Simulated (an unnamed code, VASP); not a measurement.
Pd: VASP beside the unnamed code

The input INCAR:

```
PREC     = Accurate       # precision mode
ENCUT    = 520            # plane-wave cutoff, eV
EDIFF    = 1E-6           # SCF threshold, eV
ISMEAR   = -1             # smearing method
SIGMA    = 0.1            # smearing width, eV
LREAL    = False          # projectors in reciprocal space
LASPH    = True           # aspherical terms in the spheres
NELM     = 80             # most SCF steps
ALGO     = Normal         # electronic algorithm
ISIF     = 2              # what is computed and relaxed
LWAVE    = False          # write WAVECAR
LCHARG   = True           # write CHGCAR
GGA      = B5             # functional
ALDAX    = 1.0          
AGGAX    = 1.0          
AGGAC    = 1.0          
ALDAC    = 0.0          
LELF     = True           # ELF
LVHAR    = True         
NBANDS   = 22             # bands
```

Contents of KPOINTS:

```
regular mesh
0
Gamma
  9 9 13
```

POSCAR

```
Pd
1.0
    4.5426926050      0.0000000000      0.0000000000
   -2.2713463025      3.9340871975      0.0000000000
    0.0000000000      0.0000000000      2.6967429074
Pd
3
Direct
    0.0000000000      1.0000000000      1.0000000000
    0.3333333333      0.6666666667      0.5000000000
    0.6666666667      0.3333333333      0.5000000000
```

Input for the unnamed code:

```yaml
crystal:
  lattice:
    - [4.542692605, 0.0, 0.0]
    - [-2.2713463025, 3.9340871975, 0.0]
    - [0.0, 0.0, 2.6967429074]
  atoms:
    - { symbol: Pd, position: [0.0, 1.0, 1.0] }
    - { symbol: Pd, position: [0.3333333333, 0.6666666667, 0.5] }
    - { symbol: Pd, position: [0.6666666667, 0.3333333333, 0.5] }
hamiltonian:
  xc: blyp
  pseudopotentials:
    kind: paw
    paw:
      Pd: "pseudopotentials/Pd.paw"
basis:
  ecutwfc: 420
  fft_grid_basis: typed
kpoints:
  mp_grid: { grid: [9, 9, 13], shift: [0, 0, 0] }
magnetization:
  spin_polarized: false
scf:
  occupations: { method: fermi_dirac, width: 0.1 }
  lower_state_search: "off"
output:
  stress: true
  write_density: true
  write_potential: true
  elf: true
  volumetric_format: npy
```

Alike in both runs: task single point; functional BLYP; k mesh 9 × 9 × 13; occupations fermi-dirac, width 0.1 eV; no spin polarisation.

```csv
,VASP,unnamed code
version,VASP 6.6.1,unnamed code
potentials or method,"VASP PAW PBE potentials, release 64 (Pd)","plane waves (420 eV) with PAW, scalar-relativistic"
plane-wave cutoff (eV),520,420
valence electrons in the cell,30,54
```

VASP gave:

```
pressure (GPa)                                                : 6.2
traceless stress, the component that is largest in VASP (GPa) : 0.16
```

Problem. Estimate the unnamed code's values.

Solution. Pressure (GPa): 5.9; traceless stress, the component that is largest in VASP (GPa): 0.12.

VASP's potentials were made for PBE, not for BLYP. VASP's potentials hold 30 valence electrons a cell and the unnamed code's 54, so a difference there can come from the potentials and not from the codes.
